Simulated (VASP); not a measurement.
# CsW (P4/mmm) in VASP: single point with HSE06

Aim: the single point of CsW with HSE06.

Everything below comes from runs of VASP 6.6.1. Logs are shortened: lines on timing, memory, paths and dates and some standing lists are left out, and cuts for length are marked.

## 1. The cell of the first run

The structure is tetragonal, space group P4/mmm (No. 123). Conventional cell: a = 3.885 Å, b = 3.885 Å, c = 4.416 Å, α = 90.00°, β = 90.00°, γ = 90.00°. Cs (site symmetry 4/mmm) has 8 W at 3.52 Å and 6 Cs at 3.89 to 4.42 Å within 4.6 Å. Within 4.6 Å of W (site symmetry 4/mmm) lie 8 Cs at 3.52 Å and 6 W at 3.89 to 4.42 Å.

## 2. Single point, HSE06, collinear spin

POSCAR

```
CsW
1.0
    5.4944965300      0.0000000000      0.0000000000
    0.0000000000      5.4944965300      0.0000000000
    0.0000000000      0.0000000000      4.4161366300
Cs W
2 2
Direct
    0.0000000000      0.0000000000      0.0000000000
    0.5000000000      0.5000000000      0.0000000000
    0.0000000000      0.5000000000      0.5000000000
    0.5000000000      0.0000000000      0.5000000000
```

INCAR.step1

```
  PREC = Accurate
  ENCUT = 520
  EDIFF = 1E-5
  ISMEAR = -1
  SIGMA = 0.1
  LREAL = F
  LASPH = T
  NELM = 150
  ALGO = Normal
  ISIF = 2
  LWAVE = T
  ISPIN = 2
  MAGMOM = 0 0 -4.06 4.06
  LORBIT = 11
  LMAXMIX = 4
  NBANDS = 35
  GGA = PE
```

INCAR.step2

```
  PREC = Accurate
  ENCUT = 520
  EDIFF = 1E-7
  ISMEAR = -1
  SIGMA = 0.1
  LREAL = F
  LASPH = T
  NELM = 150
  ALGO = Normal
  ISIF = 2
  LWAVE = F
  LCHARG = T
  ISPIN = 2
  MAGMOM = 0 0 -4.06 4.06
  LORBIT = 11
  LMAXMIX = 4
  GGA = PE
  LHFCALC = T
  HFSCREEN = 0.2079
  PRECFOCK = Normal
  LELF = T
  LVHAR = T
  NBANDS = 35
  ISTART = 1
```

KPOINTS

```
regular mesh
0
Gamma
  2 2 2
```

Potentials or basis: VASP PAW PBE potentials, release 64 (Cs_sv, W_sv).

On the command line:

```
> cat potpaw_PBE.64/Cs_sv/POTCAR potpaw_PBE.64/W_sv/POTCAR > POTCAR
> cp INCAR.step1 INCAR
> mpirun -np 1 vasp_std > vasp.out
> cp INCAR.step2 INCAR
> mpirun -np 1 vasp_std > vasp.out
```

OUTCAR:

```text
PREC = Accurate
   ENCUT = 520
   EDIFF = 1E-7
   ISMEAR = -1
   LREAL = F
   LASPH = T
   NELM = 150
   ISIF = 2
   ISPIN = 2
   LORBIT = 11
   GGA = PE
   LHFCALC = T
   HFSCREEN = 0.2079
   PRECFOCK = Normal
   ISTART = 1

 ion  position               nearest neighbor table
   1  0.000  0.000  0.000-
   2  0.500  0.500  0.000-
   3  0.000  0.500  0.500-
   4  0.500  0.000  0.500-

  LATTYP: Found a simple tetragonal cell.
 ALAT       =     5.4944965300
 C/A-ratio  =     0.8037381780

  Lattice vectors:

 A1 = (   5.4944965300,   0.0000000000,   0.0000000000)
 A2 = (   0.0000000000,   5.4944965300,   0.0000000000)
 A3 = (   0.0000000000,   0.0000000000,   4.4161366300)

Analysis of symmetry for initial positions (statically):
=====================================================================
 Subroutine PRICEL returns following result:

  LATTYP: Found a simple tetragonal cell.
 ALAT       =     3.8851957556
 C/A-ratio  =     1.1366574319
[... 12 lines left out ...]
 Subroutine GETGRP returns: Found 16 space group operations
 (whereof 16 operations were pure point group operations)
 out of a pool of 16 trial point group operations.

The static configuration has the point symmetry D_4h.

Analysis of symmetry for dynamics (positions and initial velocities):
=====================================================================
 Subroutine PRICEL returns following result:

  LATTYP: Found a simple tetragonal cell.
 ALAT       =     3.8851957556
 C/A-ratio  =     1.1366574319
[... 12 lines left out ...]
 Subroutine GETGRP returns: Found 16 space group operations
 (whereof 16 operations were pure point group operations)
 out of a pool of 16 trial point group operations.

The dynamic configuration has the point symmetry D_4h.

Analysis of structural, dynamic, and magnetic symmetry:
=====================================================================
 Subroutine PRICEL returns following result:

  LATTYP: Found a simple tetragonal cell.
 ALAT       =     3.8851957556
 C/A-ratio  =     1.1366574319
[... 12 lines left out ...]
 Subroutine GETGRP returns: Found 16 space group operations
 (whereof 16 operations were pure point group operations)
 out of a pool of 16 trial point group operations.

The overall configuration has the point symmetry D_4h.

 Subroutine INISYM returns: Found 16 space group operations
 (whereof 16 operations are pure point group operations),
 and found     2 'primitive' translations

----------------------------------------------------------------------------------------

                                     Primitive cell

  volume of cell :      66.6605

  direct lattice vectors                    reciprocal lattice vectors
     2.747248265 -2.747248265  0.000000000     0.182000297 -0.182000297  0.000000000
     2.747248265  2.747248265  0.000000000     0.182000297  0.182000297  0.000000000
     0.000000000  0.000000000  4.416136630     0.000000000  0.000000000  0.226442269

  length of vectors
     3.885195756  3.885195756  4.416136630     0.257387288  0.257387288  0.226442269

  position of ions in fractional coordinates (direct lattice)
     0.000000000  0.000000000  0.000000000
     0.500000000  0.500000000  0.500000000

  ion indices of the primitive-cell ions
   primitive index   ion index
                 1           1
                 2           3

----------------------------------------------------------------------------------------

 KPOINTS: regular mesh

Automatic generation of k-mesh.
 Grid dimensions read from file:
 generate k-points for:    2    2    2

 Generating k-lattice:

  Cartesian coordinates                     Fractional coordinates (reciprocal lattice)
     0.091000148  0.000000000  0.000000000     0.500000000  0.000000000  0.000000000
     0.000000000  0.091000148  0.000000000     0.000000000  0.500000000  0.000000000
     0.000000000  0.000000000  0.113221135     0.000000000  0.000000000  0.500000000

  Length of vectors
     0.091000148  0.091000148  0.113221135

  Shift w.r.t. Gamma in fractional coordinates (k-lattice)
     0.000000000  0.000000000  0.000000000

 Subroutine IBZKPT returns following result:
 ===========================================

 Found      6 irreducible k-points:

 Following reciprocal coordinates:
            Coordinates               Weight
  0.000000  0.000000  0.000000      1.000000
  0.500000  0.000000  0.000000      2.000000
  0.500000  0.500000  0.000000      1.000000
  0.000000  0.000000  0.500000      1.000000
  0.500000  0.000000  0.500000      2.000000
  0.500000  0.500000  0.500000      1.000000
   k-points           NKPTS =      6   k-points in BZ     NKDIM =      8   number of bands    NBANDS=     35
   number of dos      NEDOS =    301   number of ions     NIONS =      4
   total plane-waves  NPLWV =  63504
   dimension x,y,z NGX =    42 NGY =   42 NGZ =   36
   dimension x,y,z NGXF=    84 NGYF=   84 NGZF=   72
   ions per type =               2   2
   NGX,Y,Z   is equivalent  to a cutoff of  12.71, 12.71, 13.55 a.u.
   NGXF,Y,Z  is equivalent  to a cutoff of  25.42, 25.42, 27.10 a.u.
 SYSTEM =  unknown system
   PREC   = accura    normal or accurate (medium, high low for compatibility)
   ISTART =      1    job   : 0-new  1-cont  2-samecut
   ICHARG =      0    charge: 1-file 2-atom 10-const
   ISPIN  =      2    spin polarized calculation?
   LNONCOLLINEAR =      F non collinear calculations
   LSORBIT =      F    spin-orbit coupling
   LASPH  =      T    aspherical Exc in radial PAW
   ENCUT  =  520.0 eV  38.22 Ry    6.18 a.u.  10.22 10.22  8.21*2*pi/ulx,y,z
   NELM   =    150;   NELMIN=  2; NELMDL=  0     # of ELM steps
   EDIFF  = 0.1E-06   stopping-criterion for ELM
   LREAL  =      F    real-space projection
   EDIFFG = 0.1E-05   stopping-criterion for IOM
   NSW    =      0    number of steps for IOM
   IBRION =     -1    ionic relax: 0-MD 1-quasi-New 2-CG
   NFREE  =      0    steps in history (QN), initial steepest desc. (CG)
   ISIF   =      2    stress and relaxation
   ISYM   =      3    0-nonsym 1-usesym 2-fastsym
   POTIM  = 0.5000    time-step for ionic-motion
   TEBEG  =    0.0;   TEEND  =   0.0 temperature during run
   PSTRESS=    0.0 pullay stress
   NELECT =      46.0000    total number of electrons
   NUPDOWN=      -1.0000    fix difference up-down
   EMIN   =  10.00;   EMAX   =-10.00  energy-range for DOS
   EFERMI =   0.00;   METHOD = LEGACY
   ISMEAR =    -1;   SIGMA  =   0.10  broadening in eV -4-tet -1-fermi 0-gaus
   EFERMI_NEDOS =   21; number of points for ismear=-14 and -15
   IALGO  =     38    algorithm
   IMIX   =      1    mixing-type and parameters
     AMIX     =   0.40;   BMIX     =  1.00
     AMIX_MAG =   1.60;   BMIX_MAG =  1.00
  volume/ion in A,a.u.               =      33.33       224.92
  Fermi-wavevector in a.u.,A,eV,Ry     =   1.148228  2.169836 17.938285  1.318427
  Thomas-Fermi vector in A             =   2.284904
   LORBIT       =     11    0 simple, 1 ext, 2 COOP (PROOUT), +10 PAW based schemes
   GGA     = PE    functional components
   LHFCALC =     T    Hartree Fock is set to
   PRECFOCK=normal    Normal, Fast or Accurate (Low or Medium for compatibility)
   ENCUT4O =  -1.0   cutoff for four orbital integrals eV
   NKREDX  =     1    reduce k-point grid by
   NKREDY  =     1    reduce k-point grid by
   NKREDZ  =     1    reduce k-point grid by
   AEXX    =    0.2500 exact exchange contribution
   HFSCREEN=    0.2079 screening length (either q_TF or 0.3 A-1)
   HFSCREENC=   0.2079 screening length for correlation (either q_TF or 0.3 A-1)
   ENCUTFOCK=  -1.0 apply spherical cutoff to Coloumb kernel
   IVDW    =     0    specifies the selected vdW correction
   LEPSILON=     F    determine dielectric tensor
   LRPA    =     F    only Hartree local field effects (RPA)
 spin polarized calculation
  energy-cutoff  :      520.00
  volume of cell :      133.32
 maximum number of plane-waves:      3616
 NGX is ok and might be reduce to    42

 number of electron      46.0000001 magnetization      -0.0000000

 number of electron      46.0000001 magnetization       0.0000000

 Free energy of the ion-electron system (eV)
  ---------------------------------------------------
  ext. energy  EPLUGINS =         0.00000000
  ---------------------------------------------------
  free energy    TOTEN  =       -20.19149349 eV

  energy without entropy =      -20.17350465  energy(sigma->0) =      -20.18249907

 E-fermi :   4.2145     XC(G=0):  -7.9722

 val. band max:        3.8905431767   @ k =   0.5000   0.5000   0.0000
 cond. band min:       4.5783369464   @ k =   0.5000   0.0000   0.5000
 fundamental gap:      0.6877937697
 Fermi energy:         4.2144911158

 spin component 1

 k-point     1 :       0.0000    0.0000    0.0000
  band No.  band energies     occupation
      1     -74.1323      1.00000
      2     -72.0429      1.00000
      3     -37.4605      1.00000
      4     -37.3732      1.00000
      5     -37.3732      1.00000
      6     -34.4037      1.00000
[... 217 lines left out ...]
     34       9.3849      0.00000
     35      12.2339      0.00000
 Fermi energy:         4.2144911158

 spin component 2

 k-point     1 :       0.0000    0.0000    0.0000
  band No.  band energies     occupation
      1     -74.1323      1.00000
      2     -72.0429      1.00000
      3     -37.4605      1.00000
      4     -37.3732      1.00000
      5     -37.3732      1.00000
      6     -34.4037      1.00000
[... 217 lines left out ...]
     34       9.3849      0.00000
     35      12.2339      0.00000

------------------------ aborting loop because EDIFF is reached ----------------------------------------

  FORCE on cell =-STRESS in cart. coord.  units (eV):
  Direction    XX          YY          ZZ          XY          YZ          ZX
  --------------------------------------------------------------------------------------
  -------------------------------------------------------------------------------------
  Total        2.1591289      2.1591289      9.9907099     -0.0000000      0.0000000      0.0000000
  in kB       25.9472205     25.9472205    120.0628431     -0.0000000      0.0000000      0.0000000
  external PRESSURE =      57.3190947 kB  Pullay stress =       0.0000000 kB

 VOLUME and BASIS-vectors are now :
 -----------------------------------------------------------------------------
  energy-cutoff  :      520.00
  volume of cell :      133.32
      direct lattice vectors                 reciprocal lattice vectors
     5.494496530  0.000000000  0.000000000     0.182000297  0.000000000  0.000000000
     0.000000000  5.494496530  0.000000000     0.000000000  0.182000297  0.000000000
     0.000000000  0.000000000  4.416136630     0.000000000  0.000000000  0.226442269

 POSITION                                       TOTAL-FORCE (eV/Angst)
 -----------------------------------------------------------------------------------
      0.00000      0.00000      0.00000         0.000000      0.000000      0.000000
      2.74725      2.74725      0.00000         0.000000      0.000000      0.000000
      0.00000      2.74725      2.20807         0.000000      0.000000     -0.000000
      2.74725      0.00000      2.20807         0.000000      0.000000      0.000000
 -----------------------------------------------------------------------------------
    total drift:                                0.000000      0.000001      0.000000

  FREE ENERGIE OF THE ION-ELECTRON SYSTEM (eV)
  ---------------------------------------------------
  free  energy   TOTEN  =       -20.1914934876 eV

  energy  without entropy=      -20.1735046543  energy(sigma->0) =      -20.18249907

 total charge

# of ion       s       p       d       tot
------------------------------------------
    1        2.169   4.646   0.118   6.933
    2        2.169   4.646   0.118   6.933
    3        2.413   5.993   3.423  11.829
    4        2.413   5.993   3.423  11.829
--------------------------------------------------
tot          9.164  21.278   7.082  37.524

 magnetization (x)

# of ion       s       p       d       tot
------------------------------------------
    1        0.000   0.000   0.000   0.000
    2        0.000   0.000   0.000   0.000
    3       -0.167  -0.029  -3.284  -3.480
    4        0.167   0.029   3.284   3.480
--------------------------------------------------
tot          0.000   0.000   0.000   0.000
```

Wall time 50 min (1 thread of AMD EPYC 7R43 (Zen 3), shared host); peak memory 0.4 GiB.

Results:

```
Free energy                                           : -20.1915 eV
Pressure                                              : 5.7 GPa
Band gap on the k mesh                                : zero (filled and empty bands overlap)
Net moment                                            : 0.00 μB per cell
Site moments                                          : Cs +0.00; W -3.48, +3.48 μB
Valence electrons inside the program's atomic spheres : Cs 6.93; W 11.83
```

Caveat: the k points lie up to 0.71 Å⁻¹ apart, too coarse for converged energies and pressures of a metal; the PAW data sets were made with another functional, which shifts forces and pressure a little; spin-orbit coupling is left out, which moves the levels of the heavy elements.

The gap in the log of VASP goes by the Fermi energy; the results here count the filled bands.